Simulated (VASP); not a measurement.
# MgO in VASP: a series of runs, part 2 of 2

VASP 6.6.1. Earlier steps stand in the parts before.

### Step 4. Single point, PBE

This run uses another cell than the first one.

File INCAR:

```
PREC = Accurate
ENCUT = 520
EDIFF = 1E-6
ISMEAR = 0
SIGMA = 0.02
LREAL = False
LASPH = True
NELM = 120
ALGO = Normal
ISIF = 2
LWAVE = False
LCHARG = True
LDIPOL = True
IDIPOL = 3
DIPOL = 0.5 0.5 0.500
GGA = PE
LELF = True
LVHAR = True
LVACPOTAV = True
NBANDS = 11
GGA_COMPAT = False
NELMDL = -8
```

File KPOINTS:

```
regular mesh
0
Gamma
  9 9 1
```

File POSCAR:

```
MgO
1.0
    3.4340000000      0.0000000000      0.0000000000
   -1.7170000000      2.9739312366      0.0000000000
    0.0000000000      0.0000000000     28.0000000000
Mg O
1 1
Direct
    0.3333333333      0.6666666667      0.5178571429
    0.6666666667      0.3333333333      0.4821428571
```

Potentials or basis: VASP PAW PBE potentials, release 64 (Mg, O).

Run with:

```sh
$ cat potpaw_PBE.64/Mg/POTCAR potpaw_PBE.64/O/POTCAR > POTCAR
$ mpirun -np 1 vasp_std > vasp.out
```

OUTCAR:

```text
PREC = Accurate
   ENCUT = 520
   EDIFF = 1E-6
   ISMEAR = 0
   LREAL = False
   LASPH = True
   NELM = 120
   ISIF = 2
   GGA = PE
   NELMDL = -8

 ion  position               nearest neighbor table
   1  0.333  0.667  0.518-   2 2.22   2 2.22   2 2.22
   2  0.667  0.333  0.482-   1 2.22   1 2.22   1 2.22

  LATTYP: Found a hexagonal cell.
 ALAT       =     3.4340000000
 C/A-ratio  =     8.1537565521

  Lattice vectors:

 A1 = (   3.4340000000,   0.0000000000,   0.0000000000)
 A2 = (  -1.7170000000,   2.9739312366,   0.0000000000)
 A3 = (   0.0000000000,   0.0000000000,  28.0000000000)

Analysis of symmetry for initial positions (statically):
=====================================================================
 Subroutine PRICEL returns:
 Original cell was already a primitive cell.

 Routine SETGRP: Setting up the symmetry group for a
 hexagonal supercell.

 Subroutine GETGRP returns: Found  6 space group operations
 (whereof  6 operations were pure point group operations)
 out of a pool of 24 trial point group operations.

The static configuration has the point symmetry C_3v.

Analysis of symmetry for dynamics (positions and initial velocities):
=====================================================================
 Subroutine PRICEL returns:
 Original cell was already a primitive cell.

 Routine SETGRP: Setting up the symmetry group for a
 hexagonal supercell.

 Subroutine GETGRP returns: Found  6 space group operations
 (whereof  6 operations were pure point group operations)
 out of a pool of 24 trial point group operations.

The dynamic configuration has the point symmetry C_3v.

 Subroutine INISYM returns: Found  6 space group operations
 (whereof  6 operations are pure point group operations),
 and found     1 'primitive' translations

----------------------------------------------------------------------------------------

                                     Primitive cell

  volume of cell :     285.9494

  direct lattice vectors                    reciprocal lattice vectors
     3.434000000  0.000000000  0.000000000     0.291205591  0.168127626  0.000000000
    -1.717000000  2.973931237  0.000000000     0.000000000  0.336255253  0.000000000
     0.000000000  0.000000000 28.000000000     0.000000000  0.000000000  0.035714286

  length of vectors
     3.434000000  3.434000000 28.000000000     0.336255253  0.336255253  0.035714286

  position of ions in fractional coordinates (direct lattice)
     0.333333333  0.666666667  0.517857143
     0.666666667  0.333333333  0.482142857

  ion indices of the primitive-cell ions
   primitive index   ion index
                 1           1
                 2           2

----------------------------------------------------------------------------------------

 KPOINTS: regular mesh

Automatic generation of k-mesh.
 Grid dimensions read from file:
 generate k-points for:    9    9    1

 Generating k-lattice:

  Cartesian coordinates                     Fractional coordinates (reciprocal lattice)
     0.032356177  0.018680847  0.000000000     0.111111111  0.000000000  0.000000000
     0.000000000  0.037361695  0.000000000     0.000000000  0.111111111  0.000000000
     0.000000000  0.000000000  0.035714286     0.000000000  0.000000000  1.000000000

[... 27 lines left out ...]
   total plane-waves  NPLWV = 164640
   dimension x,y,z NGX =    28 NGY =   28 NGZ =  210
   dimension x,y,z NGXF=    56 NGYF=   56 NGZF=  420
   ions per type =               1   1
   NGX,Y,Z   is equivalent  to a cutoff of  13.56, 13.56, 12.47 a.u.
   NGXF,Y,Z  is equivalent  to a cutoff of  27.11, 27.11, 24.94 a.u.
 SYSTEM =  unknown system
   PREC   = accura    normal or accurate (medium, high low for compatibility)
   ISTART =      0    job   : 0-new  1-cont  2-samecut
   ICHARG =      2    charge: 1-file 2-atom 10-const
   ISPIN  =      1    spin polarized calculation?
   LNONCOLLINEAR =      F non collinear calculations
   LSORBIT =      F    spin-orbit coupling
   LASPH  =      T    aspherical Exc in radial PAW
   ENCUT  =  520.0 eV  38.22 Ry    6.18 a.u.   6.38  6.38 52.06*2*pi/ulx,y,z
   NELM   =    120;   NELMIN=  2; NELMDL= -8     # of ELM steps
   EDIFF  = 0.1E-05   stopping-criterion for ELM
   LREAL  =      F    real-space projection
   EDIFFG = 0.1E-04   stopping-criterion for IOM
   NSW    =      0    number of steps for IOM
   IBRION =     -1    ionic relax: 0-MD 1-quasi-New 2-CG
   NFREE  =      0    steps in history (QN), initial steepest desc. (CG)
   ISIF   =      2    stress and relaxation
   ISYM   =      2    0-nonsym 1-usesym 2-fastsym
   POTIM  = 0.5000    time-step for ionic-motion
   TEBEG  =    0.0;   TEEND  =   0.0 temperature during run
   PSTRESS=    0.0 pullay stress
   NELECT =       8.0000    total number of electrons
   NUPDOWN=      -1.0000    fix difference up-down
   EMIN   =  10.00;   EMAX   =-10.00  energy-range for DOS
   EFERMI =   0.00;   METHOD = LEGACY
   ISMEAR =     0;   SIGMA  =   0.02  broadening in eV -4-tet -1-fermi 0-gaus
   EFERMI_NEDOS =   21; number of points for ismear=-14 and -15
   IALGO  =     38    algorithm
   IMIX   =      4    mixing-type and parameters
     AMIX     =   0.40;   BMIX     =  1.00
     AMIX_MAG =   1.60;   BMIX_MAG =  1.00
  volume/ion in A,a.u.               =     142.97       964.84
  Fermi-wavevector in a.u.,A,eV,Ry     =   0.496983  0.939162  3.360535  0.246992
  Thomas-Fermi vector in A             =   1.503228
   LORBIT       =      0    0 simple, 1 ext, 2 COOP (PROOUT), +10 PAW based schemes
   GGA     = PE    functional components
   LHFCALC =     F    Hartree Fock is set to
   AEXX    =    0.0000 exact exchange contribution
   IVDW    =     0    specifies the selected vdW correction
   LEPSILON=     F    determine dielectric tensor
   LRPA    =     F    only Hartree local field effects (RPA)
 non-spin polarized calculation
 Gauss-broadening in eV      SIGMA  =   0.02
  energy-cutoff  :      520.00
  volume of cell :      285.95
 maximum number of plane-waves:      7759
 NGX is ok and might be reduce to    28
   NGX = 13   NGY = 13   NGZ =105

 number of electron       8.0000003 magnetization

 dipolmoment           0.000000      0.000000     -0.322985 electrons x Angstroem

 Free energy of the ion-electron system (eV)
  ---------------------------------------------------
  ext. energy  EPLUGINS =         0.00000000
  ---------------------------------------------------
  free energy    TOTEN  =        -8.43781884 eV

  energy without entropy =       -8.43781884  energy(sigma->0) =       -8.43781884

 E-fermi :  -4.8555     XC(G=0):  -1.4918

 val. band max:       -4.9734533534   @ k =   0.0000   0.0000   0.0000
 cond. band min:      -4.6354674819   @ k =   0.0000   0.0000   0.0000
 fundamental gap:      0.3379858715
 Fermi energy:        -4.8554841656

 k-point     1 :       0.0000    0.0000    0.0000
  band No.  band energies     occupation
      1     -20.2566      2.00000
      2      -7.4844      2.00000
      3      -4.9735      2.00000
      4      -4.9735      2.00000
      5      -4.6355      0.00000
      6      -2.3388      0.00000
      7      -1.7533      0.00000
      8      -0.7486      0.00000
      9       0.4091      0.00000
     10       1.6302      0.00000
     11       2.8786      0.00000
[... 141 lines left out ...]
 k-point    12 :       0.3333    0.3333    0.0000
  band No.  band energies     occupation
      1     -19.9689      2.00000
      2      -6.2989      2.00000
      3      -6.2789      2.00000
      4      -5.6697      2.00000
      5      -1.2268      0.00000
      6      -0.8960      0.00000
      7       0.0736      0.00000
      8       3.0572      0.00000
      9       3.2165      0.00000
     10       3.3186      0.00000
     11       3.7983      0.00000

------------------------ aborting loop because EDIFF is reached ----------------------------------------

  FORCE on cell =-STRESS in cart. coord.  units (eV):
  Direction    XX          YY          ZZ          XY          YZ          ZX
  --------------------------------------------------------------------------------------
  -------------------------------------------------------------------------------------
  Total       -2.8105045     -2.8105045     -4.4094147     -0.0000000      0.0000000      0.0000000
  in kB      -15.7472828    -15.7472828    -24.7059911     -0.0000000      0.0000000      0.0000000
  external PRESSURE =     -18.7335189 kB  Pullay stress =       0.0000000 kB

 VOLUME and BASIS-vectors are now :
 -----------------------------------------------------------------------------
  energy-cutoff  :      520.00
  volume of cell :      285.95
      direct lattice vectors                 reciprocal lattice vectors
     3.434000000  0.000000000  0.000000000     0.291205591  0.168127626  0.000000000
    -1.717000000  2.973931237  0.000000000     0.000000000  0.336255253  0.000000000
     0.000000000  0.000000000 28.000000000     0.000000000  0.000000000  0.035714286

 POSITION                                       TOTAL-FORCE (eV/Angst)
 -----------------------------------------------------------------------------------
     -0.00000      1.98262     14.50000         0.000000     -0.000000     -4.422104
      1.71700      0.99131     13.50000        -0.000000      0.000000      4.422104
 -----------------------------------------------------------------------------------
    total drift:                               -0.000000      0.000000      0.000144

  FREE ENERGIE OF THE ION-ELECTRON SYSTEM (eV)
  ---------------------------------------------------
  free  energy   TOTEN  =        -8.4378188390 eV

  energy  without entropy=       -8.4378188390  energy(sigma->0) =       -8.43781884

 vacuum level on the upper side and lower side of the slab        -2.214         3.509
```

OSZICAR:

```text
N       E                     dE             d eps       ncg     rms          rms(c)
DAV:   1     0.683108323238E+02    0.68311E+02   -0.22249E+03   264   0.446E+02
DAV:   2     0.989365937115E+00   -0.67321E+02   -0.58953E+02   436   0.857E+01
DAV:   3    -0.120583445454E+02   -0.13048E+02   -0.12909E+02   344   0.583E+01
[... 20 lines left out ...]
DAV:  24    -0.843780357935E+01   -0.13214E-04   -0.38404E-06   290   0.106E-02    0.742E-03
DAV:  25    -0.843781130886E+01   -0.77295E-05   -0.25383E-06   291   0.825E-03    0.244E-03
DAV:  26    -0.843781633439E+01   -0.50255E-05   -0.11269E-06   288   0.599E-03    0.162E-03
DAV:  27    -0.843781803617E+01   -0.17018E-05   -0.27567E-07   288   0.129E-03    0.888E-04
DAV:  28    -0.843781883900E+01   -0.80283E-06   -0.48256E-08   291   0.123E-03
   1 F= -.84378188E+01 E0= -.84378188E+01  d E =-.216312E-18
```

stdout:

```text
POSCAR found type information on POSCAR MgO
 POSCAR found :  2 types and       2 ions
 scaLAPACK will be used
 LDA part: xc-table for (Slater+PW92), standard interpolation
 POSCAR, INCAR and KPOINTS ok, starting setup
 FFT: planning ... GRIDC
 FFT: planning ... GRID_SOFT
 FFT: planning ... GRID
 WAVECAR not read
 entering main loop
 -----------------------------------------------------------------------------
|                                                                             |
|           W    W    AA    RRRRR   N    N  II  N    N   GGGG   !!!           |
|           W    W   A  A   R    R  NN   N  II  NN   N  G    G  !!!           |
|           W    W  A    A  R    R  N N  N  II  N N  N  G       !!!           |
|           W WW W  AAAAAA  RRRRR   N  N N  II  N  N N  G  GGG   !            |
|           WW  WW  A    A  R   R   N   NN  II  N   NN  G    G                |
|           W    W  A    A  R    R  N    N  II  N    N   GGGG   !!!           |
|                                                                             |
|     Did not find any points to average over, which means that no vacuum     |
|     field-free region was found. Please increase the size of  your cell     |
|     in the dimension of the dipole correction to obtain accurate            |
|     workfunction values.                                                    |
|                                                                             |
 -----------------------------------------------------------------------------
```

It took 71 s on 1 thread of Intel Xeon 8481C, shared host; peak memory 0.4 GiB.

What came out:

* Free energy: -8.4378 eV
* Largest force: 4.422 eV/Å
* Band gap on the k mesh: 0.34 eV

Forces in eV/Å, atoms in the order of the input:
```
Mg   0.000  0.000 -4.422
O    0.000  0.000  4.422
```

Levels at points of the mesh, in eV from the valence-band top:
| k point | band 1 | band 2 | band 3 | band 4 | band 5 | band 6 | band 7 | band 8 |
| --- | --- | --- | --- | --- | --- | --- | --- | --- |
| (0.00, 0.00, 0.00) | -15.28 | -2.51 | 0.00 | 0.00 | 0.34 | 2.63 | 3.22 | 4.22 |

Caveat: semilocal functionals underestimate gaps, and a narrow one can read as zero.

### Step 5. Single point, PBE

This run uses another cell than the first one.

File INCAR:

```
ALGO = Normal
DIPOL = 0.5 0.5 0.500
EDIFF = 1E-6
ENCUT = 520
GGA = PE
GGA_COMPAT = F
IDIPOL = 3
ISIF = 2
ISMEAR = 0
LASPH = T
LCHARG = F
LDIPOL = T
LREAL = F
LWAVE = F
NBANDS = 11
NELM = 120
NELMDL = -8
PREC = Accurate
SIGMA = 0.02
```

File KPOINTS:

```
k-points
0
Gamma
  9 9 1
```

File POSCAR:

```
MgO
1.0
    3.4340000000      0.0000000000      0.0000000000
   -1.7170000000      2.9739312366      0.0000000000
    0.0000000000      0.0000000000     28.0000000000
Mg O
1 1
Direct
    0.3333333333      0.6666666667      0.5076607143
    0.6666666667      0.3333333333      0.4923392857
```

Run with:

```sh
$ cat potpaw_PBE.64/Mg/POTCAR potpaw_PBE.64/O/POTCAR > POTCAR
$ mpirun -np 1 vasp_std > vasp.out
```

Wall time 87 s (1 thread of Intel Xeon 8481C, shared host); peak memory 0.42 GiB.

It converged, with:

- Free energy: -10.3892 eV
- Largest force: 2.210 eV/Å
- Band gap on the k mesh: 2.12 eV (least direct gap 2.28 eV)

Forces on the atoms (eV/Å):
```
Mg   0.000  0.000 -2.210
O    0.000  0.000  2.210
```

Levels at points of the mesh, in eV from the valence-band top:
```tsv
k point	band 1	band 2	band 3	band 4	band 5	band 6	band 7	band 8
(0.00, 0.00, 0.00)	-15.10	-1.07	-0.17	-0.17	2.12	3.99	4.47	5.38
```

### Step 6. Summary

| cell | gap on the mesh (eV) | largest force (eV/Å) |
| --- | --- | --- |
| a = 3.222, b = 3.222, c = 28.000 Å, angles 90.0, 90.0, 120.0°, 2 atoms, atomic positions A | 1.59 | 2.61 |
| a = 3.179, b = 3.179, c = 28.000 Å, angles 90.0, 90.0, 120.0°, 2 atoms, atomic positions B | 0.40 | 3.85 |
| a = 3.434, b = 3.434, c = 28.000 Å, angles 90.0, 90.0, 120.0°, 2 atoms, atomic positions C | 0.34 | 4.42 |
| a = 3.434, b = 3.434, c = 28.000 Å, angles 90.0, 90.0, 120.0°, 2 atoms, atomic positions D | 2.12 | 2.21 |

Alike in all rows: task single point; level PBE; potentials or basis VASP PAW PBE potentials, release 64 (Mg, O); no spin polarisation; k mesh 9 × 9 × 1; cutoff (eV) 520; smearing gaussian 0.02 eV.

Caveats: semilocal functionals underestimate gaps, and a narrow one can read as zero (at least some runs).

Total energies depend on the potentials used, so only differences within one code and one set of settings carry meaning.
